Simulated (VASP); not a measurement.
# Ga32P31 (a cell with a defect) in VASP: single point with PBEsol

Aim: the single point of Ga32P31 (a cell with a defect) with PBEsol.

Everything below comes from runs of VASP 6.6.1. Logs are shortened: lines on timing, memory, paths and dates and some standing lists are left out, and cuts for length are marked.

## 1. The cell of the first run

The cell holds a defect, 63 atoms: a = 10.877 Å, b = 10.877 Å, c = 10.877 Å, α = 90.00°, β = 90.00°, γ = 90.00°.

## 2. Single point, PBEsol

File INCAR:

```
ALGO = Normal ; EDIFF = 1E-6
ENCUT = 400 ; GGA = PS
GGA_COMPAT = F ; ISIF = 2
ISMEAR = -1 ; ISYM = 0
LASPH = T ; LCHARG = T
LELF = T ; LREAL = Auto
LVHAR = T ; LWAVE = F
NBANDS = 322 ; NELECT = 568.0
NELM = 120 ; PREC = Accurate
SIGMA = 0.05
```

File KPOINTS:

```
Automatic mesh
0
Gamma
  1 1 1
  0.25 0.25 0.25
```

File POSCAR:

```
Ga32P31
1.0
   10.8769760000      0.0000000000      0.0000000000
    0.0000000000     10.8769760000      0.0000000000
    0.0000000000      0.0000000000     10.8769760000
Ga P
32 31
Direct
    0.0010880000      0.0013150000      0.0010490000
    0.9993990000      0.9993020000      0.5002010000
    0.9998690000      0.5004670000      0.9994920000
    0.0001720000      0.5005490000      0.4995760000
    0.5005360000      0.0000420000      0.9998070000
    0.5009180000      0.0000470000      0.4996330000
    0.5011610000      0.5009010000      0.9991870000
    0.4788110000      0.4784100000      0.4780160000
    0.2501400000      0.2501690000      0.9996790000
    0.2481140000      0.2479800000      0.4988090000
    0.2539250000      0.7504660000      0.9985550000
    0.2496120000      0.7518480000      0.5026710000
    0.7502560000      0.2543910000      0.9981030000
    0.7521070000      0.2496690000      0.5028480000
    0.7523370000      0.7519520000      0.0017570000
    0.7405700000      0.7397670000      0.5185220000
    0.2500910000      0.0000420000      0.2496110000
    0.2535610000      0.9992940000      0.7498720000
    0.2485420000      0.4992540000      0.2477380000
    0.2497680000      0.5033030000      0.7514010000
    0.7500830000      0.9982580000      0.2542450000
    0.7530280000      0.0017110000      0.7519820000
    0.7523030000      0.5034420000      0.2498820000
    0.7445420000      0.5150860000      0.7416620000
    0.9999680000      0.2500280000      0.2495840000
    0.9990120000      0.2538870000      0.7497480000
    0.9982970000      0.7501780000      0.2541230000
    0.0017640000      0.7529070000      0.7522590000
    0.4991590000      0.2485450000      0.2477800000
    0.5033950000      0.2498850000      0.7516930000
    0.5035200000      0.7521760000      0.2500190000
    0.5127060000      0.7462220000      0.7440370000
    0.1255800000      0.1255600000      0.1248520000
    0.1238500000      0.1240370000      0.6257100000
    0.1239030000      0.6265500000      0.1235980000
    0.1240800000      0.6253090000      0.6244320000
    0.6267570000      0.1241060000      0.1236340000
    0.6253820000      0.1241780000      0.6245360000
    0.6252780000      0.6251990000      0.1239660000
    0.3753770000      0.3753210000      0.1226610000
    0.3725120000      0.3724250000      0.6272470000
    0.3762410000      0.8747680000      0.1249930000
    0.3800740000      0.8717490000      0.6246550000
    0.8748200000      0.3761370000      0.1247600000
    0.8714480000      0.3805080000      0.6248130000
    0.8756930000      0.8757290000      0.1261640000
    0.8734740000      0.8732610000      0.6257080000
    0.3751850000      0.1239770000      0.3741120000
    0.3761210000      0.1255090000      0.8742690000
    0.3726800000      0.6281070000      0.3718690000
    0.3807610000      0.6258020000      0.8699910000
    0.8748760000      0.1252560000      0.3752740000
    0.8759720000      0.1269700000      0.8752280000
    0.8699960000      0.6262940000      0.3811310000
    0.8742820000      0.6270470000      0.8733460000
    0.1241760000      0.3749660000      0.3739880000
    0.1255760000      0.3760570000      0.8741100000
    0.1253370000      0.8748370000      0.3752020000
    0.1268030000      0.8761310000      0.8753650000
    0.6284580000      0.3724200000      0.3717480000
    0.6262000000      0.3815220000      0.8691900000
    0.6266540000      0.8694790000      0.3814810000
    0.6274780000      0.8745990000      0.8738940000
```

Potentials or basis: VASP PAW PBE potentials, release 64 (Ga_d, P).

On the command line:

```
> cat potpaw_PBE.64/Ga_d/POTCAR potpaw_PBE.64/P/POTCAR > POTCAR
> mpirun -np 1 vasp_std > vasp.out
```

OUTCAR:

```text
EDIFF = 1E-6
   ENCUT = 400
   GGA = PS
   ISIF = 2
   ISMEAR = -1
   ISYM = 0
   LASPH = T
   LREAL = Auto
   NELECT = 568.0
   NELM = 120
   PREC = Accurate

 ion  position               nearest neighbor table
   1  0.001  0.001  0.001-  33 2.34  46 2.36  59 2.36  53 2.36
   2  0.999  0.999  0.500-  34 2.35  58 2.36  52 2.36  47 2.37
   3  1.000  0.500  0.999-  35 2.35  44 2.35  57 2.36  55 2.38
   4  0.000  0.501  0.500-  36 2.35  45 2.35  54 2.35  56 2.36
   5  0.501  0.000  1.000-  37 2.35  42 2.35  49 2.36  63 2.38
   6  0.501  0.000  0.500-  38 2.35  43 2.35  62 2.35  48 2.36
   7  0.501  0.501  0.999-  39 2.34  61 2.35  51 2.35  40 2.35
   8  0.479  0.478  0.478-  41 2.30  60 2.31  50 2.31
   9  0.250  0.250  1.000-  40 2.34  33 2.35  57 2.36  49 2.36
  10  0.248  0.248  0.499-  34 2.36  56 2.36  48 2.36  41 2.37
  11  0.254  0.750  0.999-  42 2.34  59 2.36  35 2.38  51 2.39
  12  0.250  0.752  0.503-  43 2.34  36 2.35  58 2.35  50 2.37
  13  0.750  0.254  0.998-  44 2.34  53 2.36  37 2.38  61 2.39
  14  0.752  0.250  0.503-  45 2.34  38 2.35  52 2.35  60 2.37
  15  0.752  0.752  0.002-  46 2.33  55 2.36  63 2.36  39 2.36
  16  0.741  0.740  0.519-  47 2.36  54 2.40  62 2.40
  17  0.250  0.000  0.250-  48 2.35  33 2.35  58 2.36  42 2.36
  18  0.254  0.999  0.750-  49 2.34  59 2.36  34 2.38  43 2.38
  19  0.249  0.499  0.248-  56 2.35  40 2.36  35 2.36  50 2.37
  20  0.250  0.503  0.751-  51 2.34  57 2.35  36 2.35  41 2.37
  21  0.750  0.998  0.254-  52 2.34  46 2.36  62 2.38  37 2.39
  22  0.753  0.002  0.752-  53 2.33  63 2.35  47 2.36  38 2.37
  23  0.752  0.503  0.250-  54 2.34  39 2.35  44 2.35  60 2.37
  24  0.745  0.515  0.742-  55 2.35  45 2.38  61 2.39
  25  1.000  0.250  0.250-  56 2.35  33 2.35  52 2.36  44 2.36
  26  0.999  0.254  0.750-  57 2.34  53 2.36  34 2.38  45 2.38
  27  0.998  0.750  0.254-  58 2.34  46 2.36  54 2.38  35 2.39
  28  0.002  0.753  0.752-  59 2.33  55 2.35  47 2.36  36 2.37
  29  0.499  0.249  0.248-  48 2.35  40 2.36  37 2.36  60 2.37
  30  0.503  0.250  0.752-  61 2.34  49 2.35  38 2.35  41 2.37
  31  0.504  0.752  0.250-  62 2.34  39 2.35  42 2.35  50 2.37
  32  0.513  0.746  0.744-  63 2.35  43 2.37  51 2.38
  33  0.126  0.126  0.125-   1 2.34   9 2.35  17 2.35  25 2.35
  34  0.124  0.124  0.626-   2 2.35  10 2.36  18 2.38  26 2.38
  35  0.124  0.627  0.124-   3 2.35  19 2.36  11 2.38  27 2.39
  36  0.124  0.625  0.624-   4 2.35  12 2.35  20 2.35  28 2.37
  37  0.627  0.124  0.124-   5 2.35  29 2.36  13 2.38  21 2.39
  38  0.625  0.124  0.625-   6 2.35  14 2.35  30 2.35  22 2.37
[... 23 lines left out ...]
  62  0.627  0.869  0.381-  31 2.34   6 2.35  21 2.38  16 2.40
  63  0.627  0.875  0.874-  32 2.35  22 2.35  15 2.36   5 2.38

IMPORTANT INFORMATION: All symmetrisations will be switched off!
NOSYMM: (Re-)initialisation of all symmetry stuff for point group C_1.

----------------------------------------------------------------------------------------

                                     Primitive cell

  volume of cell :    1286.8399

  direct lattice vectors                    reciprocal lattice vectors
    10.876976000  0.000000000  0.000000000     0.091937318  0.000000000  0.000000000
     0.000000000 10.876976000  0.000000000     0.000000000  0.091937318  0.000000000
     0.000000000  0.000000000 10.876976000     0.000000000  0.000000000  0.091937318

  length of vectors
    10.876976000 10.876976000 10.876976000     0.091937318  0.091937318  0.091937318

  position of ions in fractional coordinates (direct lattice)
     0.001088000  0.001315000  0.001049000
     0.999399000  0.999302000  0.500201000
     0.999869000  0.500467000  0.999492000
     0.000172000  0.500549000  0.499576000
     0.500536000  0.000042000  0.999807000
     0.500918000  0.000047000  0.499633000
[... 55 lines left out ...]
     0.626654000  0.869479000  0.381481000
     0.627478000  0.874599000  0.873894000

  ion indices of the primitive-cell ions
   primitive index   ion index
                 1           1
                 2           2
                 3           3
                 4           4
                 5           5
                 6           6
[... 55 lines left out ...]
                62          62
                63          63

----------------------------------------------------------------------------------------

 KPOINTS: Automatic mesh

Automatic generation of k-mesh.
 Grid dimensions read from file:
 generate k-points for:    1    1    1

 Generating k-lattice:

  Cartesian coordinates                     Fractional coordinates (reciprocal lattice)
     0.091937318  0.000000000  0.000000000     1.000000000  0.000000000  0.000000000
     0.000000000  0.091937318  0.000000000     0.000000000  1.000000000  0.000000000
     0.000000000  0.000000000  0.091937318     0.000000000  0.000000000  1.000000000

  Length of vectors
     0.091937318  0.091937318  0.091937318

  Shift w.r.t. Gamma in fractional coordinates (k-lattice)
     0.250000000  0.250000000  0.250000000

 Subroutine IBZKPT returns following result:
 ===========================================

 Found      4 irreducible k-points:

 Following reciprocal coordinates:
            Coordinates               Weight
  0.250000  0.250000  0.250000      2.000000
 -0.250000  0.250000  0.250000      2.000000
 -0.250000 -0.250000  0.250000      2.000000
  0.250000 -0.250000  0.250000      2.000000
   k-points           NKPTS =      4   k-points in BZ     NKDIM =      4   number of bands    NBANDS=    322
   number of dos      NEDOS =    301   number of ions     NIONS =     63
   total plane-waves  NPLWV = 373248
   dimension x,y,z NGX =    72 NGY =   72 NGZ =   72
   dimension x,y,z NGXF=   144 NGYF=  144 NGZF=  144
   ions per type =              32  31
   NGX,Y,Z   is equivalent  to a cutoff of  11.00, 11.00, 11.00 a.u.
   NGXF,Y,Z  is equivalent  to a cutoff of  22.01, 22.01, 22.01 a.u.
 SYSTEM =  unknown system
   PREC   = accura    normal or accurate (medium, high low for compatibility)
   ISTART =      0    job   : 0-new  1-cont  2-samecut
   ICHARG =      2    charge: 1-file 2-atom 10-const
   ISPIN  =      1    spin polarized calculation?
   LNONCOLLINEAR =      F non collinear calculations
   LSORBIT =      F    spin-orbit coupling
   LASPH  =      T    aspherical Exc in radial PAW
   ENCUT  =  400.0 eV  29.40 Ry    5.42 a.u.  17.74 17.74 17.74*2*pi/ulx,y,z
   NELM   =    120;   NELMIN=  2; NELMDL= -5     # of ELM steps
   EDIFF  = 0.1E-05   stopping-criterion for ELM
   LREAL  =      T    real-space projection
   EDIFFG = 0.1E-04   stopping-criterion for IOM
   NSW    =      0    number of steps for IOM
   IBRION =     -1    ionic relax: 0-MD 1-quasi-New 2-CG
   NFREE  =      0    steps in history (QN), initial steepest desc. (CG)
   ISIF   =      2    stress and relaxation
   ISYM   =      0    0-nonsym 1-usesym 2-fastsym
   POTIM  = 0.5000    time-step for ionic-motion
   TEBEG  =    0.0;   TEEND  =   0.0 temperature during run
   PSTRESS=    0.0 pullay stress
   NELECT =     568.0000    total number of electrons
   NUPDOWN=      -1.0000    fix difference up-down
   EMIN   =  10.00;   EMAX   =-10.00  energy-range for DOS
   EFERMI =   0.00;   METHOD = LEGACY
   ISMEAR =    -1;   SIGMA  =   0.05  broadening in eV -4-tet -1-fermi 0-gaus
   EFERMI_NEDOS =   21; number of points for ismear=-14 and -15
   IALGO  =     38    algorithm
   IMIX   =      4    mixing-type and parameters
     AMIX     =   0.40;   BMIX     =  1.00
     AMIX_MAG =   1.60;   BMIX_MAG =  1.00
  volume/ion in A,a.u.               =      20.43       137.84
  Fermi-wavevector in a.u.,A,eV,Ry     =   1.246473  2.355492 21.139293  1.553694
  Thomas-Fermi vector in A             =   2.380649
   LORBIT       =      0    0 simple, 1 ext, 2 COOP (PROOUT), +10 PAW based schemes
   GGA     = PS    functional components
   LHFCALC =     F    Hartree Fock is set to
   AEXX    =    0.0000 exact exchange contribution
   IVDW    =     0    specifies the selected vdW correction
   LEPSILON=     F    determine dielectric tensor
   LRPA    =     F    only Hartree local field effects (RPA)
 non-spin polarized calculation
  energy-cutoff  :      400.00
  volume of cell :     1286.84
 maximum number of plane-waves:     23336
 NGX is ok and might be reduce to    70
   NGX = 35   NGY = 35   NGZ = 35

 number of electron     567.9999812 magnetization

 Free energy of the ion-electron system (eV)
  ---------------------------------------------------
  ext. energy  EPLUGINS =         0.00000000
  ---------------------------------------------------
  free energy    TOTEN  =      -321.87872027 eV

  energy without entropy =     -321.73512391  energy(sigma->0) =     -321.80692209

 E-fermi :   4.1431     XC(G=0):  -9.9490

 val. band max:        4.1383636279   @ k =   0.2500   0.2500   0.2500
 cond. band min:       4.1489204036   @ k =  -0.2500   0.2500   0.2500
 fundamental gap:      0.0105567757
 Fermi energy:         4.1431306020

 k-point     1 :       0.2500    0.2500    0.2500
  band No.  band energies     occupation
      1     -10.5709      2.00000
      2     -10.5113      2.00000
      3     -10.5110      2.00000
      4     -10.4310      2.00000
      5     -10.4303      2.00000
      6     -10.2686      2.00000
[... 1185 lines left out ...]
    295       6.8276      0.00000
    296       6.9554      0.00000
 [bands above 296 left out]

------------------------ aborting loop because EDIFF is reached ----------------------------------------

  FORCE on cell =-STRESS in cart. coord.  units (eV):
  Direction    XX          YY          ZZ          XY          YZ          ZX
  --------------------------------------------------------------------------------------
  -------------------------------------------------------------------------------------
  Total      -35.3769620    -35.4628697    -35.5831069      3.9982322      3.4453428      3.3350104
  in kB      -44.0460134    -44.1529726    -44.3026737      4.9779907      4.2896170      4.1522478
  external PRESSURE =     -44.1672199 kB  Pullay stress =       0.0000000 kB

 VOLUME and BASIS-vectors are now :
 -----------------------------------------------------------------------------
  energy-cutoff  :      400.00
  volume of cell :     1286.84
      direct lattice vectors                 reciprocal lattice vectors
    10.876976000  0.000000000  0.000000000     0.091937318  0.000000000  0.000000000
     0.000000000 10.876976000  0.000000000     0.000000000  0.091937318  0.000000000
     0.000000000  0.000000000 10.876976000     0.000000000  0.000000000  0.091937318

 POSITION                                       TOTAL-FORCE (eV/Angst)
 -----------------------------------------------------------------------------------
      0.01183      0.01430      0.01141        -0.033656     -0.034589     -0.054930
     10.87044     10.86938      5.44067        -0.074614     -0.072561     -0.071476
     10.87555      5.44357     10.87145        -0.072671     -0.044260     -0.105106
      0.00187      5.44446      5.43388        -0.019281     -0.051875     -0.079665
      5.44432      0.00046     10.87488        -0.045422     -0.072390     -0.097628
      5.44847      0.00051      5.43450        -0.046949     -0.021047     -0.078931
[... 55 lines left out ...]
      6.81610      9.45730      4.14936         0.020727      0.041236      0.052886
      6.82506      9.51299      9.50532         0.075373      0.019864      0.046959
 -----------------------------------------------------------------------------------
    total drift:                                0.008733      0.015226      0.001189

  FREE ENERGIE OF THE ION-ELECTRON SYSTEM (eV)
  ---------------------------------------------------
  free  energy   TOTEN  =      -321.8787202724 eV

  energy  without entropy=     -321.7351239147  energy(sigma->0) =     -321.80692209
```

Wall time 63 min (1 thread of Intel Xeon 8259CL, shared host); peak memory 1.2 GiB.

Results:

- Free energy: -321.8787 eV
- Largest force: 0.155 eV/Å

Forces in eV/Å, atoms in the order of the input:
```
Ga  -0.034 -0.035 -0.055
Ga  -0.075 -0.073 -0.071
Ga  -0.073 -0.044 -0.105
Ga  -0.019 -0.052 -0.080
Ga  -0.045 -0.072 -0.098
Ga  -0.047 -0.021 -0.079
Ga  -0.063 -0.067 -0.033
Ga   0.089  0.091  0.056
Ga  -0.037 -0.039 -0.072
Ga  -0.028 -0.027 -0.030
Ga  -0.078 -0.014 -0.060
Ga  -0.040 -0.084 -0.104
Ga  -0.013 -0.083 -0.060
Ga  -0.081 -0.042 -0.105
Ga  -0.062 -0.064 -0.080
Ga   0.011  0.001 -0.052
Ga  -0.035 -0.045 -0.060
Ga  -0.067 -0.045 -0.007
Ga  -0.039  0.009 -0.076
Ga  -0.042 -0.087 -0.120
Ga  -0.007 -0.060 -0.100
Ga  -0.074 -0.041 -0.114
Ga  -0.076 -0.084 -0.073
Ga   0.025 -0.038  0.015
Ga  -0.043 -0.036 -0.062
Ga  -0.048 -0.068 -0.007
Ga  -0.056 -0.014 -0.102
Ga  -0.045 -0.077 -0.119
Ga   0.021 -0.045 -0.076
Ga  -0.086 -0.041 -0.122
Ga  -0.077 -0.078 -0.069
Ga  -0.042  0.024  0.031
P    0.025  0.027  0.047
P    0.023  0.022  0.042
P    0.042  0.039  0.059
P    0.034  0.085  0.120
P    0.028  0.046  0.056
P    0.080  0.033  0.116
P    0.078  0.081  0.059
P    0.035  0.039  0.066
P    0.016  0.011  0.090
P    0.055  0.054  0.078
P    0.037  0.023  0.030
P    0.051  0.057  0.085
P    0.021  0.038  0.034
P    0.047  0.048  0.087
P    0.045  0.046  0.136
P    0.027  0.024  0.065
P    0.055  0.058  0.071
P    0.010  0.045  0.045
P    0.041  0.045  0.046
P    0.057  0.062  0.087
P    0.048  0.055  0.064
P    0.037  0.029  0.055
P    0.025  0.079  0.058
P    0.021  0.030  0.067
P    0.053  0.056  0.076
P    0.064  0.056  0.087
P    0.061  0.046  0.065
P    0.034  0.015  0.046
P    0.041  0.040  0.050
P    0.021  0.041  0.053
P    0.075  0.020  0.047
```

Caveat: the cell carries a net charge on a neutralising background, which shifts energy and pressure; the cell is charged against a uniform background, so pressure and absolute levels hang on convention; the PAW data sets were made with another functional, which shifts forces and pressure a little.
